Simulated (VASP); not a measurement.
# PrBi3H (P6/mmm) in VASP: single point with PBE

Aim: the single point of PrBi3H with PBE.

Everything below comes from runs of VASP 6.6.1. Logs are shortened: lines on timing, memory, paths and dates and some standing lists are left out, and cuts for length are marked.

## 1. The cell of the first run

The structure is hexagonal, space group P6/mmm (No. 191). Conventional cell: a = 5.024 Å, b = 5.024 Å, c = 7.344 Å, α = 90.00°, β = 90.00°, γ = 120.00°. Pr (site symmetry 6/mmm) has 6 Bi at 2.51 Å within 3.3 Å. Within 3.3 Å of Bi (site symmetry mmm) lie 4 Bi at 2.51 Å and 2 Pr at 2.51 Å. Within 4.8 Å of H (site symmetry 6/mmm) lie 2 Pr at 3.67 Å and 12 Bi at 4.45 Å.

## 2. Single point, PBE

Input file INCAR:

```
PREC     = Accurate       # precision mode
ENCUT    = 520            # plane-wave cutoff, eV
EDIFF    = 1E-7           # SCF threshold, eV
ISMEAR   = 0              # smearing method
SIGMA    = 0.1            # smearing width, eV
LREAL    = F              # projectors in reciprocal space
LASPH    = T              # aspherical terms in the spheres
NELM     = 60             # most SCF steps
ALGO     = Normal         # electronic algorithm
ISIF     = 2              # what is computed and relaxed
LWAVE    = F              # write WAVECAR
LCHARG   = F              # write CHGCAR
GGA      = PE             # functional
NBANDS   = 38             # bands
```

Input file KPOINTS:

```
Automatic mesh
0
Gamma
  6 6 4
```

Input file POSCAR:

```
PrBi3H
1.0
    5.0240661700      0.0000000000      0.0000000000
   -2.5120330900      4.3509689300      0.0000000000
    0.0000000000      0.0000000000      7.3437825700
Pr Bi H
1 3 1
Direct
    0.0000000000      0.0000000000      0.5000000000
    0.5000000000      0.0000000000      0.5000000000
    0.0000000000      0.5000000000      0.5000000000
    0.5000000000      0.5000000000      0.5000000000
    0.0000000000      0.0000000000      0.0000000000
```

Potentials or basis: VASP PAW PBE potentials, release 64 (Pr, Bi_d, H).

Started as:

```
> cat potpaw_PBE.64/Pr/POTCAR potpaw_PBE.64/Bi_d/POTCAR potpaw_PBE.64/H/POTCAR > POTCAR
> mpirun -np 1 vasp_std > vasp.out
```

OUTCAR:

```text
PREC = Accurate
   ENCUT = 520
   EDIFF = 1E-7
   ISMEAR = 0
   LREAL = F
   LASPH = T
   NELM = 60
   ISIF = 2
   GGA = PE

 ion  position               nearest neighbor table
   1  0.000  0.000  0.500-   4 2.51   4 2.51   3 2.51   3 2.51   2 2.51   2 2.51
   2  0.500  0.000  0.500-   3 2.51   3 2.51   4 2.51   4 2.51   1 2.51   1 2.51
   3  0.000  0.500  0.500-   2 2.51   2 2.51   1 2.51   1 2.51   4 2.51   4 2.51
   4  0.500  0.500  0.500-   1 2.51   1 2.51   2 2.51   2 2.51   3 2.51   3 2.51
   5  0.000  0.000  0.000-

  LATTYP: Found a hexagonal cell.
 ALAT       =     5.0240661700
 C/A-ratio  =     1.4617209092

  Lattice vectors:

 A1 = (   5.0240661700,   0.0000000000,   0.0000000000)
 A2 = (  -2.5120330900,   4.3509689300,   0.0000000000)
 A3 = (   0.0000000000,   0.0000000000,   7.3437825700)

Analysis of symmetry for initial positions (statically):
=====================================================================
 Subroutine PRICEL returns:
 Original cell was already a primitive cell.

 Routine SETGRP: Setting up the symmetry group for a
 hexagonal supercell.

 Subroutine GETGRP returns: Found 24 space group operations
 (whereof 24 operations were pure point group operations)
 out of a pool of 24 trial point group operations.

The static configuration has the point symmetry D_6h.

Analysis of symmetry for dynamics (positions and initial velocities):
=====================================================================
 Subroutine PRICEL returns:
 Original cell was already a primitive cell.

 Routine SETGRP: Setting up the symmetry group for a
 hexagonal supercell.

 Subroutine GETGRP returns: Found 24 space group operations
 (whereof 24 operations were pure point group operations)
 out of a pool of 24 trial point group operations.

The dynamic configuration has the point symmetry D_6h.

 Subroutine INISYM returns: Found 24 space group operations
 (whereof 24 operations are pure point group operations),
 and found     1 'primitive' translations

----------------------------------------------------------------------------------------

                                     Primitive cell

  volume of cell :     160.5318

  direct lattice vectors                    reciprocal lattice vectors
     5.024066170  0.000000000  0.000000000     0.199041964  0.114916932  0.000000000
    -2.512033090  4.350968930  0.000000000     0.000000000  0.229833864  0.000000000
     0.000000000  0.000000000  7.343782570     0.000000000  0.000000000  0.136169609

  length of vectors
     5.024066170  5.024066169  7.343782570     0.229833864  0.229833864  0.136169609

  position of ions in fractional coordinates (direct lattice)
     0.000000000  0.000000000  0.500000000
     0.500000000  0.000000000  0.500000000
     0.000000000  0.500000000  0.500000000
     0.500000000  0.500000000  0.500000000
     0.000000000  0.000000000  0.000000000

  ion indices of the primitive-cell ions
   primitive index   ion index
                 1           1
                 2           2
                 3           3
                 4           4
                 5           5

----------------------------------------------------------------------------------------

 KPOINTS: Automatic mesh

Automatic generation of k-mesh.
 Grid dimensions read from file:
 generate k-points for:    6    6    4

 Generating k-lattice:

  Cartesian coordinates                     Fractional coordinates (reciprocal lattice)
     0.033173661  0.019152822  0.000000000     0.166666667  0.000000000  0.000000000
     0.000000000  0.038305644  0.000000000     0.000000000  0.166666667  0.000000000
     0.000000000  0.000000000  0.034042402     0.000000000  0.000000000  0.250000000

  Length of vectors
     0.038305644  0.038305644  0.034042402

  Shift w.r.t. Gamma in fractional coordinates (k-lattice)
     0.000000000  0.000000000  0.000000000

 Subroutine IBZKPT returns following result:
 ===========================================

 Found     21 irreducible k-points:

 Following reciprocal coordinates:
            Coordinates               Weight
  0.000000  0.000000  0.000000      1.000000
  0.166667  0.000000  0.000000      6.000000
  0.333333  0.000000  0.000000      6.000000
  0.500000  0.000000  0.000000      3.000000
  0.166667  0.166667  0.000000      6.000000
  0.333333  0.166667  0.000000     12.000000
[... 13 lines left out ...]
  0.333333  0.166667  0.500000     12.000000
  0.333333  0.333333  0.500000      2.000000
   k-points           NKPTS =     21   k-points in BZ     NKDIM =     21   number of bands    NBANDS=     38
   number of dos      NEDOS =    301   number of ions     NIONS =      5
   total plane-waves  NPLWV =  89600
   dimension x,y,z NGX =    40 NGY =   40 NGZ =   56
   dimension x,y,z NGXF=    80 NGYF=   80 NGZF=  112
   ions per type =               1   3   1
   NGX,Y,Z   is equivalent  to a cutoff of  13.24, 13.24, 12.68 a.u.
   NGXF,Y,Z  is equivalent  to a cutoff of  26.47, 26.47, 25.35 a.u.
 SYSTEM =  unknown system
   PREC   = accura    normal or accurate (medium, high low for compatibility)
   ISTART =      0    job   : 0-new  1-cont  2-samecut
   ICHARG =      2    charge: 1-file 2-atom 10-const
   ISPIN  =      1    spin polarized calculation?
   LNONCOLLINEAR =      F non collinear calculations
   LSORBIT =      F    spin-orbit coupling
   LASPH  =      T    aspherical Exc in radial PAW
   ENCUT  =  520.0 eV  38.22 Ry    6.18 a.u.   9.34  9.34 13.65*2*pi/ulx,y,z
   NELM   =     60;   NELMIN=  2; NELMDL= -5     # of ELM steps
   EDIFF  = 0.1E-06   stopping-criterion for ELM
   LREAL  =      F    real-space projection
   EDIFFG = 0.1E-05   stopping-criterion for IOM
   NSW    =      0    number of steps for IOM
   IBRION =     -1    ionic relax: 0-MD 1-quasi-New 2-CG
   NFREE  =      0    steps in history (QN), initial steepest desc. (CG)
   ISIF   =      2    stress and relaxation
   ISYM   =      2    0-nonsym 1-usesym 2-fastsym
   POTIM  = 0.5000    time-step for ionic-motion
   TEBEG  =    0.0;   TEEND  =   0.0 temperature during run
   PSTRESS=    0.0 pullay stress
   NELECT =      59.0000    total number of electrons
   NUPDOWN=      -1.0000    fix difference up-down
   EMIN   =  10.00;   EMAX   =-10.00  energy-range for DOS
   EFERMI =   0.00;   METHOD = LEGACY
   ISMEAR =     0;   SIGMA  =   0.10  broadening in eV -4-tet -1-fermi 0-gaus
   EFERMI_NEDOS =   21; number of points for ismear=-14 and -15
   IALGO  =     38    algorithm
   IMIX   =      4    mixing-type and parameters
     AMIX     =   0.40;   BMIX     =  1.00
     AMIX_MAG =   1.60;   BMIX_MAG =  1.00
  volume/ion in A,a.u.               =      32.11       216.66
  Fermi-wavevector in a.u.,A,eV,Ry     =   1.172659  2.216004 18.709772  1.375129
  Thomas-Fermi vector in A             =   2.309084
   LORBIT       =      0    0 simple, 1 ext, 2 COOP (PROOUT), +10 PAW based schemes
   GGA     = PE    functional components
   LHFCALC =     F    Hartree Fock is set to
   AEXX    =    0.0000 exact exchange contribution
   IVDW    =     0    specifies the selected vdW correction
   LEPSILON=     F    determine dielectric tensor
   LRPA    =     F    only Hartree local field effects (RPA)
 non-spin polarized calculation
 Gauss-broadening in eV      SIGMA  =   0.10
  energy-cutoff  :      520.00
  volume of cell :      160.53
 maximum number of plane-waves:      4360
 NGX is ok and might be reduce to    40
   NGX = 19   NGY = 19   NGZ = 27

 number of electron      58.9999993 magnetization

 Free energy of the ion-electron system (eV)
  ---------------------------------------------------
  ext. energy  EPLUGINS =         0.00000000
  ---------------------------------------------------
  free energy    TOTEN  =         2.80543867 eV

  energy without entropy =        2.83729146  energy(sigma->0) =        2.82136507

 E-fermi :   4.1794     XC(G=0):  -7.8915

 val. band max:        4.1365631136   @ k =   0.5000   0.0000   0.5000
 cond. band min:       4.1839542924   @ k =   0.3333   0.3333   0.0000
 fundamental gap:      0.0473911788
 Fermi energy:         4.1794399756

 k-point     1 :       0.0000    0.0000    0.0000
  band No.  band energies     occupation
      1     -31.8437      2.00000
      2     -21.7729      2.00000
      3     -21.2230      2.00000
      4     -21.2230      2.00000
      5     -20.3592      2.00000
      6     -19.8111      2.00000
[... 30 lines left out ...]
     37       6.4211      0.00000
     38       6.6958      0.00000

 k-point     2 :       0.1667    0.0000    0.0000
  band No.  band energies     occupation
      1     -31.8096      2.00000
      2     -21.6387      2.00000
      3     -21.1947      2.00000
      4     -21.0726      2.00000
      5     -20.2975      2.00000
      6     -19.9868      2.00000
[... 30 lines left out ...]
     37       6.8380      0.00000
     38       6.9649      0.00000

 k-point     3 :       0.3333    0.0000    0.0000
  band No.  band energies     occupation
      1     -31.7396      2.00000
      2     -21.3828      2.00000
      3     -21.1417      2.00000
      4     -20.6541      2.00000
      5     -20.3483      2.00000
      6     -20.1539      2.00000
[... 30 lines left out ...]
     37       6.9183      0.00000
     38       7.7233      0.00000

 k-point     4 :       0.5000    0.0000    0.0000
  band No.  band energies     occupation
      1     -31.7037      2.00000
      2     -21.3056      2.00000
      3     -21.1616      2.00000
      4     -20.1215      2.00000
      5     -20.0938      2.00000
      6     -20.0925      2.00000
[... 30 lines left out ...]
     37       7.0108      0.00000
     38       7.4789      0.00000
[... 580 lines left out ...]
      4     -20.8740      2.00000
      5     -20.1877      2.00000
      6     -20.1733      2.00000
[... 30 lines left out ...]
     37       5.6867      0.00000
     38       7.1899      0.00000

 k-point    20 :       0.3333    0.1667    0.5000
  band No.  band energies     occupation
      1     -31.7038      2.00000
      2     -21.1659      2.00000
      3     -21.0719      2.00000
      4     -20.6311      2.00000
      5     -20.3838      2.00000
      6     -20.0402      2.00000
[... 30 lines left out ...]
     37       5.8783      0.00000
     38       7.4319      0.00000

 k-point    21 :       0.3333    0.3333    0.5000
  band No.  band energies     occupation
      1     -31.6857      2.00000
      2     -20.8406      2.00000
      3     -20.8237      2.00000
      4     -20.8237      2.00000
      5     -20.5514      2.00000
      6     -20.5514      2.00000
[... 30 lines left out ...]
     37       6.2686      0.00000
     38       6.2686      0.00000

------------------------ aborting loop because EDIFF is reached ----------------------------------------

  FORCE on cell =-STRESS in cart. coord.  units (eV):
  Direction    XX          YY          ZZ          XY          YZ          ZX
  --------------------------------------------------------------------------------------
  -------------------------------------------------------------------------------------
  Total      107.8739162    107.8739160     -5.5147225     -0.0000001     -0.0000000     -0.0000000
  in kB     1076.6285321   1076.6285304    -55.0393252     -0.0000012     -0.0000000     -0.0000000
  external PRESSURE =     699.4059124 kB  Pullay stress =       0.0000000 kB

 VOLUME and BASIS-vectors are now :
 -----------------------------------------------------------------------------
  energy-cutoff  :      520.00
  volume of cell :      160.53
      direct lattice vectors                 reciprocal lattice vectors
     5.024066170  0.000000000  0.000000000     0.199041964  0.114916932  0.000000000
    -2.512033090  4.350968930  0.000000000     0.000000000  0.229833864  0.000000000
     0.000000000  0.000000000  7.343782570     0.000000000  0.000000000  0.136169609

 POSITION                                       TOTAL-FORCE (eV/Angst)
 -----------------------------------------------------------------------------------
      0.00000      0.00000      3.67189         0.000000      0.000000      0.000000
      2.51203      0.00000      3.67189         0.000000      0.000000      0.000000
     -1.25602      2.17548      3.67189         0.000000      0.000000      0.000000
      1.25602      2.17548      3.67189        -0.000000      0.000000      0.000000
      0.00000      0.00000      0.00000         0.000000      0.000000      0.000000
 -----------------------------------------------------------------------------------
    total drift:                               -0.000000      0.000000     -0.000000

  FREE ENERGIE OF THE ION-ELECTRON SYSTEM (eV)
  ---------------------------------------------------
  free  energy   TOTEN  =         2.8054386748 eV

  energy  without entropy=        2.8372914633  energy(sigma->0) =        2.82136507
```

It took 5.6 min on 1 thread of Intel Xeon Platinum 8259CL at 2.50GHz (Skylake/Cascade Lake), shared host; peak memory 0.37 GiB.

Results:

| Item | Value |
| --- | --- |
| Free energy | 2.8054 eV |
| Pressure | 69.9 GPa |

Levels at points of the mesh, in eV from the Fermi level:
| k point | band 27 | band 28 | band 29 | band 30 | band 31 | band 32 |
| --- | --- | --- | --- | --- | --- | --- |
| (0.00, 0.00, 0.00) | -0.78 | -0.41 | -0.41 | 0.01 | 0.40 | 0.58 |
| (0.50, 0.00, 0.00) | -0.95 | -0.39 | 0.11 | 0.36 | 0.38 | 0.45 |
| (0.00, 0.00, 0.50) | -0.41 | -0.41 | -0.29 | 0.01 | 0.58 | 0.58 |
| (0.50, 0.00, 0.50) | -0.96 | -0.04 | 0.11 | 0.36 | 0.43 | 0.46 |

Caveat: spin-orbit coupling is left out, which moves the levels of the heavy elements; without U or exact exchange the f levels are misplaced, which can close gaps and shift moments and volumes. Spin polarisation is off, so any magnetic state and its effect on volume and gap are missing.
